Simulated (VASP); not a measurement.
## LaO2F2: single point with PBE

Crystal: LaO2F2.

```
CELL_PARAMETERS angstrom
-2.21178 2.21178 3.44512
2.21178 -2.21178 3.44512
2.21178 2.21178 -3.44512
ATOMIC_POSITIONS crystal
La 0.00000 0.00000 0.00000
O 0.25000 0.75000 0.50000
O 0.75000 0.25000 0.50000
F 0.67332 0.67332 0.00000
F 0.32668 0.32668 0.00000
```

The cell was generated, and may not be a known phase.

```json
{
  "Program": "VASP 6.6.1",
  "Task": "single point",
  "Functional": "PBE",
  "Potentials or basis": "VASP PAW PBE potentials, release 64 (La, O, F)",
  "Cutoff": "520 eV",
  "k mesh": "12 × 12 × 12",
  "Occupations": "gaussian, width 0.1 eV",
  "Spin": "no spin polarisation",
  "Dipole correction": "no",
  "Further INCAR settings": "ALGO = Normal; EDIFF = 1e-06; NBANDS = 26"
}
```

| Quantity | Value |
| --- | --- |
| Pressure | -0.4 GPa |
| Band gap on the k mesh | zero (an odd number of electrons rules out a gap without spin polarisation) |

Forces on the atoms (eV/Å):
```
La   0.000  0.000  0.000
O    0.000  0.000  0.000
O    0.000  0.000  0.000
F    0.000  0.000  0.002
F    0.000  0.000 -0.002
```

Levels at points of the mesh, in eV from the Fermi level:
```
           k point  band 16  band 17  band 18  band 19  band 20  band 21
(0.00, 0.00, 0.00)    -0.71     0.28     0.28     0.34     0.34     4.19
(0.50, 0.00, 0.00)    -1.07    -0.81    -0.70     0.12     0.39     4.13
(0.50, 0.50, 0.00)    -1.28    -1.02    -0.88    -0.79    -0.72     4.10
(0.50, 0.50, 0.50)    -0.80     0.17     0.17     0.48     0.48     4.10
```

Run time: 2 min on 1 thread of Intel(R) Xeon(R) 6975P-C (Granite Rapids) (shared host), peak memory 0.42 GiB.

Caveat: spin-orbit coupling is left out, which moves the levels of the heavy elements; an odd number of electrons without spin polarisation forces a metal; a magnetic or distorted state may lie lower.
